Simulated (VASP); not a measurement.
# Be3Te2S (P4/mmm) in VASP: a series of runs

Be3Te2S is run at these levels: PBE; tasks: single point, relaxation of cell and atoms.

Program: VASP 6.6.1. These are calculated values, not measurements. Logs are shortened: lines on timing, memory, paths and dates and some standing lists are left out, and cuts for length are marked.

## (1) The cell of the first run

The structure is tetragonal, space group P4/mmm (No. 123). The conventional cell has a = 5.250 Å, b = 5.250 Å, c = 4.210 Å, α = 90.00°, β = 90.00°, γ = 90.00°. Be (site symmetry 4/mmm) has 2 S at 2.10 Å and 4 Te at 2.62 Å within 2.8 Å. Be (site symmetry 4/mmm) has 2 Be at 2.10 Å and 4 Te at 2.62 Å within 2.8 Å. Be (site symmetry 4/mmm) has 2 Be at 2.10 Å within 2.8 Å. Within 3.5 Å of Te (site symmetry mmm) lie 8 Be at 2.62 to 3.36 Å and 4 S at 3.36 Å. S (site symmetry 4/mmm) has 2 Be at 2.10 Å within 2.8 Å.

The cell was generated, and may not be a known phase.

## (2) Single point, PBE

Contents of INCAR:

```
SYSTEM = Be3Te2S
ALGO = Normal ; EDIFF = 1E-6
ENCUT = 600 ; GGA = PE
GGA_COMPAT = .FALSE. ; ISIF = 2
ISMEAR = 0 ; LASPH = .TRUE.
LCHARG = .FALSE. ; LREAL = .FALSE.
LWAVE = .FALSE. ; NBANDS = 21
NELM = 120 ; PREC = Accurate
SIGMA = 0.15
```

Contents of KPOINTS:

```
k-points
0
G
  3 3 2
  0 0 0
```

Contents of POSCAR:

```
Be3Te2S
1.0
    5.2497742291      0.0000000000      0.0000000000
    0.0000000000      5.2497742291      0.0000000000
    0.0000000000      0.0000000000      4.2099655948
Be Te S
3 2 1
Direct
    0.0000000000      0.0000000000      0.5000000000
    0.5000000000      0.5000000000      0.5000000000
    0.5000000000      0.5000000000      0.0000000000
    0.0000000000      0.5000000000      0.5000000000
    0.5000000000      0.0000000000      0.5000000000
    0.0000000000      0.0000000000      0.0000000000
```

Potentials or basis: VASP PAW PBE potentials, release 64 (Be, Te, S).

Command:

```console
$ cat potpaw_PBE.64/Be/POTCAR potpaw_PBE.64/Te/POTCAR potpaw_PBE.64/S/POTCAR > POTCAR
$ mpirun -np 1 vasp_std > vasp.out
```

OUTCAR:

```text
SYSTEM = Be3Te2S
   EDIFF = 1E-6
   ENCUT = 600
   GGA = PE
   ISIF = 2
   ISMEAR = 0
   LASPH = .TRUE.
   LREAL = .FALSE.
   NELM = 120
   PREC = Accurate

 ion  position               nearest neighbor table
   1  0.000  0.000  0.500-   6 2.10   6 2.10   4 2.62   5 2.62   4 2.62   5 2.62
   2  0.500  0.500  0.500-   3 2.10   3 2.10   5 2.62   4 2.62   5 2.62   4 2.62
   3  0.500  0.500  0.000-   2 2.10   2 2.10
   4  0.000  0.500  0.500-   1 2.62   2 2.62   1 2.62   2 2.62
   5  0.500  0.000  0.500-   1 2.62   2 2.62   2 2.62   1 2.62
   6  0.000  0.000  0.000-   1 2.10   1 2.10

  LATTYP: Found a simple tetragonal cell.
 ALAT       =     5.2497742291
 C/A-ratio  =     0.8019326948

  Lattice vectors:

 A1 = (   5.2497742291,   0.0000000000,   0.0000000000)
 A2 = (   0.0000000000,   5.2497742291,   0.0000000000)
 A3 = (   0.0000000000,   0.0000000000,   4.2099655948)

Analysis of symmetry for initial positions (statically):
=====================================================================
 Subroutine PRICEL returns:
 Original cell was already a primitive cell.

 Routine SETGRP: Setting up the symmetry group for a
 simple tetragonal supercell.

 Subroutine GETGRP returns: Found 16 space group operations
 (whereof 16 operations were pure point group operations)
 out of a pool of 16 trial point group operations.

The static configuration has the point symmetry D_4h.

Analysis of symmetry for dynamics (positions and initial velocities):
=====================================================================
 Subroutine PRICEL returns:
 Original cell was already a primitive cell.

 Routine SETGRP: Setting up the symmetry group for a
 simple tetragonal supercell.

 Subroutine GETGRP returns: Found 16 space group operations
 (whereof 16 operations were pure point group operations)
 out of a pool of 16 trial point group operations.

The dynamic configuration has the point symmetry D_4h.

 Subroutine INISYM returns: Found 16 space group operations
 (whereof 16 operations are pure point group operations),
 and found     1 'primitive' translations

----------------------------------------------------------------------------------------

                                     Primitive cell

  volume of cell :     116.0272

  direct lattice vectors                    reciprocal lattice vectors
     5.249774229  0.000000000  0.000000000     0.190484382  0.000000000  0.000000000
     0.000000000  5.249774229  0.000000000     0.000000000  0.190484382  0.000000000
     0.000000000  0.000000000  4.209965595     0.000000000  0.000000000  0.237531632

  length of vectors
     5.249774229  5.249774229  4.209965595     0.190484382  0.190484382  0.237531632

  position of ions in fractional coordinates (direct lattice)
     0.000000000  0.000000000  0.500000000
     0.500000000  0.500000000  0.500000000
     0.500000000  0.500000000  0.000000000
     0.000000000  0.500000000  0.500000000
     0.500000000  0.000000000  0.500000000
     0.000000000  0.000000000  0.000000000

  ion indices of the primitive-cell ions
   primitive index   ion index
                 1           1
                 2           2
                 3           3
                 4           4
                 5           5
                 6           6

----------------------------------------------------------------------------------------

 KPOINTS: k-points

Automatic generation of k-mesh.
 Grid dimensions read from file:
 generate k-points for:    3    3    2

 Generating k-lattice:

  Cartesian coordinates                     Fractional coordinates (reciprocal lattice)
     0.063494794  0.000000000  0.000000000     0.333333333  0.000000000  0.000000000
     0.000000000  0.063494794  0.000000000     0.000000000  0.333333333  0.000000000
     0.000000000  0.000000000  0.118765816     0.000000000  0.000000000  0.500000000

  Length of vectors
     0.063494794  0.063494794  0.118765816

  Shift w.r.t. Gamma in fractional coordinates (k-lattice)
     0.000000000  0.000000000  0.000000000

 Subroutine IBZKPT returns following result:
 ===========================================

 Found      6 irreducible k-points:

 Following reciprocal coordinates:
            Coordinates               Weight
  0.000000  0.000000  0.000000      1.000000
  0.333333  0.000000  0.000000      4.000000
  0.333333  0.333333  0.000000      4.000000
  0.000000  0.000000  0.500000      1.000000
  0.333333  0.000000  0.500000      4.000000
  0.333333  0.333333  0.500000      4.000000
   k-points           NKPTS =      6   k-points in BZ     NKDIM =      6   number of bands    NBANDS=     21
   number of dos      NEDOS =    301   number of ions     NIONS =      6
   total plane-waves  NPLWV =  63504
   dimension x,y,z NGX =    42 NGY =   42 NGZ =   36
   dimension x,y,z NGXF=    84 NGYF=   84 NGZF=   72
   ions per type =               3   2   1
   NGX,Y,Z   is equivalent  to a cutoff of  13.30, 13.30, 14.22 a.u.
   NGXF,Y,Z  is equivalent  to a cutoff of  26.60, 26.60, 28.43 a.u.
 SYSTEM =  Be3Te2S
   PREC   = accura    normal or accurate (medium, high low for compatibility)
   ISTART =      0    job   : 0-new  1-cont  2-samecut
   ICHARG =      2    charge: 1-file 2-atom 10-const
   ISPIN  =      1    spin polarized calculation?
   LNONCOLLINEAR =      F non collinear calculations
   LSORBIT =      F    spin-orbit coupling
   LASPH  =      T    aspherical Exc in radial PAW
   ENCUT  =  600.0 eV  44.10 Ry    6.64 a.u.  10.49 10.49  8.41*2*pi/ulx,y,z
   NELM   =    120;   NELMIN=  2; NELMDL= -5     # of ELM steps
   EDIFF  = 0.1E-05   stopping-criterion for ELM
   LREAL  =      F    real-space projection
   EDIFFG = 0.1E-04   stopping-criterion for IOM
   NSW    =      0    number of steps for IOM
   IBRION =     -1    ionic relax: 0-MD 1-quasi-New 2-CG
   NFREE  =      0    steps in history (QN), initial steepest desc. (CG)
   ISIF   =      2    stress and relaxation
   ISYM   =      2    0-nonsym 1-usesym 2-fastsym
   POTIM  = 0.5000    time-step for ionic-motion
   TEBEG  =    0.0;   TEEND  =   0.0 temperature during run
   PSTRESS=    0.0 pullay stress
   NELECT =      24.0000    total number of electrons
   NUPDOWN=      -1.0000    fix difference up-down
   EMIN   =  10.00;   EMAX   =-10.00  energy-range for DOS
   EFERMI =   0.00;   METHOD = LEGACY
   ISMEAR =     0;   SIGMA  =   0.15  broadening in eV -4-tet -1-fermi 0-gaus
   EFERMI_NEDOS =   21; number of points for ismear=-14 and -15
   IALGO  =     38    algorithm
   IMIX   =      4    mixing-type and parameters
     AMIX     =   0.40;   BMIX     =  1.00
     AMIX_MAG =   1.60;   BMIX_MAG =  1.00
  volume/ion in A,a.u.               =      19.34       130.50
  Fermi-wavevector in a.u.,A,eV,Ry     =   0.968186  1.829606 12.753876  0.937383
  Thomas-Fermi vector in A             =   2.098134
   LORBIT       =      0    0 simple, 1 ext, 2 COOP (PROOUT), +10 PAW based schemes
   GGA     = PE    functional components
   LHFCALC =     F    Hartree Fock is set to
   AEXX    =    0.0000 exact exchange contribution
   IVDW    =     0    specifies the selected vdW correction
   LEPSILON=     F    determine dielectric tensor
   LRPA    =     F    only Hartree local field effects (RPA)
 non-spin polarized calculation
 Gauss-broadening in eV      SIGMA  =   0.15
  energy-cutoff  :      600.00
  volume of cell :      116.03
 maximum number of plane-waves:      3893
 NGX is ok and might be reduce to    42

 number of electron      24.0000001 magnetization

 Free energy of the ion-electron system (eV)
  ---------------------------------------------------
  ext. energy  EPLUGINS =         0.00000000
  ---------------------------------------------------
  free energy    TOTEN  =       -18.63971491 eV

  energy without entropy =      -18.57404826  energy(sigma->0) =      -18.60688158

 E-fermi :   5.4241     XC(G=0):  -9.5307

 val. band max:        5.4184684848   @ k =   0.3333   0.3333   0.5000
 cond. band min:       5.5010781866   @ k =   0.3333   0.3333   0.0000
 fundamental gap:      0.0826097018
 Fermi energy:         5.4240614254

 k-point     1 :       0.0000    0.0000    0.0000
  band No.  band energies     occupation
      1      -8.1597      2.00000
      2      -5.4285      2.00000
      3      -4.7770      2.00000
      4      -0.1413      2.00000
      5      -0.1413      2.00000
      6       0.4019      2.00000
      7       2.6894      2.00000
      8       2.9440      2.00000
      9       2.9440      2.00000
     10       3.7604      2.00000
     11       5.5717      0.16392
     12       5.8133      0.00024
     13       5.8133      0.00024
     14       7.0841      0.00000
     15       7.5885      0.00000
     16       8.8410      0.00000
     17       9.4248      0.00000
     18      10.3616      0.00000
     19      10.3616      0.00000
     20      11.3647      0.00000
     21      11.3647      0.00000

 k-point     2 :       0.3333    0.0000    0.0000
  band No.  band energies     occupation
      1      -7.8965      2.00000
      2      -5.8216      2.00000
      3      -5.1060      2.00000
      4       0.3102      2.00000
      5       0.5829      2.00000
      6       0.7072      2.00000
      7       2.0000      2.00000
      8       2.1361      2.00000
      9       3.6459      2.00000
     10       4.2021      2.00000
     11       4.9339      2.00000
     12       5.3304      1.62255
     13       5.7342      0.00345
     14       6.8360      0.00000
     15       8.1640      0.00000
     16       8.9536      0.00000
     17       9.7129      0.00000
     18      10.1626      0.00000
     19      11.3818      0.00000
     20      11.6799      0.00000
     21      11.7970      0.00000

 k-point     3 :       0.3333    0.3333    0.0000
  band No.  band energies     occupation
      1      -7.6466      2.00000
      2      -5.7577      2.00000
      3      -5.6682      2.00000
      4      -0.6868      2.00000
      5       0.7386      2.00000
      6       1.0651      2.00000
      7       2.4924      2.00000
      8       3.8890      2.00000
      9       3.9800      2.00000
     10       4.2068      2.00000
     11       4.8228      2.00000
     12       5.3790      1.32910
     13       5.5011      0.46776
     14       5.8972      0.00001
     15       8.3139      0.00000
     16       8.3494      0.00000
     17       8.6548      0.00000
     18      10.7433      0.00000
     19      11.1214      0.00000
     20      11.4133      0.00000
     21      11.6976      0.00000

 k-point     4 :       0.0000    0.0000    0.5000
  band No.  band energies     occupation
      1      -7.2742      2.00000
      2      -6.5838      2.00000
      3      -4.5119      2.00000
      4       0.7897      2.00000
      5       0.8258      2.00000
      6       0.8258      2.00000
      7       1.0015      2.00000
      8       2.8968      2.00000
      9       2.8968      2.00000
     10       3.5275      2.00000
     11       3.9641      2.00000
     12       3.9641      2.00000
     13       4.3520      2.00000
     14       6.2292      0.00000
     15       7.8157      0.00000
     16       7.8157      0.00000
     17      10.5161      0.00000
     18      11.0221      0.00000
     19      11.5718      0.00000
     20      12.7500      0.00000
     21      13.4820      0.00000

 k-point     5 :       0.3333    0.0000    0.5000
  band No.  band energies     occupation
      1      -7.2387      2.00000
      2      -6.1771      2.00000
      3      -5.1635      2.00000
      4      -0.1580      2.00000
      5       0.5830      2.00000
      6       1.3660      2.00000
      7       1.7024      2.00000
      8       2.5864      2.00000
      9       2.8372      2.00000
     10       2.9992      2.00000
     11       4.0911      2.00000
     12       4.2021      2.00000
     13       5.9011      0.00001
     14       6.9460      0.00000
     15       7.2548      0.00000
     16       9.4362      0.00000
     17       9.5655      0.00000
     18      11.2013      0.00000
     19      11.2900      0.00000
     20      12.7306      0.00000
     21      13.8263      0.00000

 k-point     6 :       0.3333    0.3333    0.5000
  band No.  band energies     occupation
      1      -7.2051      2.00000
      2      -5.8725      2.00000
      3      -5.3260      2.00000
      4      -1.3182      2.00000
      5       0.0512      2.00000
      6       0.8427      2.00000
      7       1.3048      2.00000
      8       3.1332      2.00000
      9       3.8994      2.00000
     10       4.3719      2.00000
     11       5.0874      1.99850
     12       5.1230      1.99547
     13       5.4185      1.04205
     14       6.9818      0.00000
     15       9.3623      0.00000
     16       9.4229      0.00000
     17       9.4819      0.00000
     18       9.5606      0.00000
     19      10.9476      0.00000
     20      11.2256      0.00000
     21      11.4824      0.00000

------------------------ aborting loop because EDIFF is reached ----------------------------------------

  FORCE on cell =-STRESS in cart. coord.  units (eV):
  Direction    XX          YY          ZZ          XY          YZ          ZX
  --------------------------------------------------------------------------------------
  -------------------------------------------------------------------------------------
  Total        0.2863053      0.2863053     -0.0843029      0.0000000     -0.0000000     -0.0000000
  in kB        3.9534858      3.9534858     -1.1641081      0.0000000     -0.0000000     -0.0000000
  external PRESSURE =       2.2476211 kB  Pullay stress =       0.0000000 kB

 VOLUME and BASIS-vectors are now :
 -----------------------------------------------------------------------------
  energy-cutoff  :      600.00
  volume of cell :      116.03
      direct lattice vectors                 reciprocal lattice vectors
     5.249774229  0.000000000  0.000000000     0.190484382  0.000000000  0.000000000
     0.000000000  5.249774229  0.000000000     0.000000000  0.190484382  0.000000000
     0.000000000  0.000000000  4.209965595     0.000000000  0.000000000  0.237531632

 POSITION                                       TOTAL-FORCE (eV/Angst)
 -----------------------------------------------------------------------------------
      0.00000      0.00000      2.10498         0.000000      0.000000      0.000000
      2.62489      2.62489      2.10498         0.000000      0.000000      0.000000
      2.62489      2.62489      0.00000         0.000000      0.000000      0.000000
      0.00000      2.62489      2.10498         0.000000      0.000000      0.000000
      2.62489      0.00000      2.10498         0.000000      0.000000      0.000000
      0.00000      0.00000      0.00000         0.000000      0.000000      0.000000
 -----------------------------------------------------------------------------------
    total drift:                               -0.000000     -0.000000      0.000000

  FREE ENERGIE OF THE ION-ELECTRON SYSTEM (eV)
  ---------------------------------------------------
  free  energy   TOTEN  =       -18.6397149093 eV

  energy  without entropy=      -18.5740482560  energy(sigma->0) =      -18.60688158
```

Run time: 25 s. Hardware: 1 thread of AMD EPYC (Zen 3), shared host; peak memory 0.21 GiB.

Results:

| Property | Result |
| --- | --- |
| Free energy | -18.6397 eV |
| Pressure | 0.2 GPa |
| Band gap on the k mesh | zero (bands 12 and 13 overlap by 1.46 eV) |

Caveat: the k points lie up to 0.75 Å⁻¹ apart, too coarse for converged energies and pressures of a metal; spin-orbit coupling is left out, which moves the levels of the heavy elements.

## (3) Relaxation of cell and atoms, PBE

This run uses another cell than the first one, of 22.38 Å³/atom.

Contents of INCAR:

```
SYSTEM = Be3Te2S
PREC     = Accurate       ! precision mode
ENCUT    = 600            ! plane-wave cutoff, eV
EDIFF    = 1E-7           ! SCF threshold, eV
ISMEAR   = 0              ! smearing method
SIGMA    = 0.15           ! smearing width, eV
LREAL    = .False.        ! projectors in reciprocal space
LASPH    = .True.         ! aspherical terms in the spheres
NELM     = 120            ! most SCF steps
ALGO     = Normal         ! electronic algorithm
ISIF     = 3              ! what is computed and relaxed
LWAVE    = .False.        ! write WAVECAR
LCHARG   = .False.        ! write CHGCAR
GGA      = PE             ! functional
IBRION   = 2              ! ionic algorithm
NSW      = 36             ! ionic steps
EDIFFG   = -0.08          ! ionic threshold
GGA_COMPAT= .False.      
NELMIN   = 4
```

Contents of KPOINTS:

```
Automatic mesh
0
Gamma
  3 3 2
  0 0 0
```

Edit POSCAR of step 2 so:

```diff
@@ -2,5 +2,5 @@
 1.0
-    5.2497742291      0.0000000000      0.0000000000
-    0.0000000000      5.2497742291      0.0000000000
-    0.0000000000      0.0000000000      4.2099655948
+    4.4925764000      0.0000000000      0.0000000000
+    0.0000000000      4.4925764000      0.0000000000
+    0.0000000000      0.0000000000      6.6515644200
 Be Te S
```

Potentials or basis: VASP PAW PBE potentials, release 64 (Be, Te, S).

Command:

```console
$ cat potpaw_PBE.64/Be/POTCAR potpaw_PBE.64/Te/POTCAR potpaw_PBE.64/S/POTCAR > POTCAR
$ mpirun -np 1 vasp_std > vasp.out
```

Wall time 4.9 min (1 thread of Intel Xeon 8481C, shared host); peak memory 0.27 GiB.

It converged, with:

```yaml
Free_energy: -18.6396 eV
Relaxed_volume: 19.49 Å³/atom
Relaxed_cell: a = 5.277 Å, b = 5.277 Å, c = 4.200 Å, α = 90.00°, β = 90.00°, γ = 90.00°
Space_group_after_relaxing_to_0.1_Å: P4/mmm (No. 123)
Energy_gained_by_relaxing: 767.5 meV/atom
Ionic_steps: 14
Pressure_after_relaxing: -0.2 GPa
Band_gap_on_the_k_mesh: zero (bands 12 and 13 overlap by 1.54 eV)
```

Step by step:
| step | energy change (eV) | largest force (eV/Å) | pressure (GPa) | volume (Å³) |
| --- | --- | --- | --- | --- |
| 1 | 0.0000 | 0.0000 | 10.89 | 134.25 |
| 2 | -1.2215 | 0.0000 | -3.83 | 164.92 |
| 3 | -1.2773 | 0.0000 | -1.82 | 157.63 |
| 4 | -1.2780 | 0.0000 | -2.01 | 158.24 |
| 5 | -1.4932 | 0.0000 | -2.22 | 152.71 |
| 6 | -2.6816 | 0.0000 | -2.74 | 135.81 |
| 7 | -4.1110 | 0.0000 | 11.17 | 100.66 |
| 8 | -4.2825 | 0.0000 | 0.82 | 115.27 |
| 9 | -4.3966 | 0.0000 | 3.42 | 110.23 |
| 10 | -4.4049 | 0.0000 | 4.40 | 108.57 |
| 11 | -4.5035 | 0.0000 | 4.26 | 108.85 |
| 12 | -4.5059 | 0.0000 | 4.39 | 108.89 |
| 13 | -4.5877 | 0.0000 | 1.72 | 113.26 |
| 14 | -4.6048 | 0.0000 | -0.17 | 116.94 |

Final structure:
```
Be Te S
1.0
     5.27653    0.00000    0.00000
     0.00000    5.27653    0.00000
     0.00000    0.00000    4.19999
Be Te S
3 2 1
Direct
  0.00000 0.00000 0.50000
  0.50000 0.50000 0.50000
  0.50000 0.50000 0.00000
  0.00000 0.50000 0.50000
  0.50000 0.00000 0.50000
  0.00000 0.00000 0.00000
```

Levels at points of the mesh, in eV from the Fermi level:
| k point | band 9 | band 10 | band 11 | band 12 | band 13 | band 14 | band 15 | band 16 |
| --- | --- | --- | --- | --- | --- | --- | --- | --- |
| (0.00, 0.00, 0.00) | -2.47 | -1.63 | 0.16 | 0.43 | 0.43 | 1.65 | 2.12 | 3.47 |
| (0.00, 0.00, 0.50) | -2.50 | -1.91 | -1.45 | -1.45 | -1.12 | 0.75 | 2.38 | 2.38 |

Caveat: the k points lie up to 0.75 Å⁻¹ apart in the final cell, too coarse for converged energies and pressures of a metal; a cell axis changed by over 15 % at a fixed basis, so the end point is rough; spin-orbit coupling is left out, which moves the levels of the heavy elements.

The gap in the log of VASP goes by the Fermi energy; the results here count the filled bands.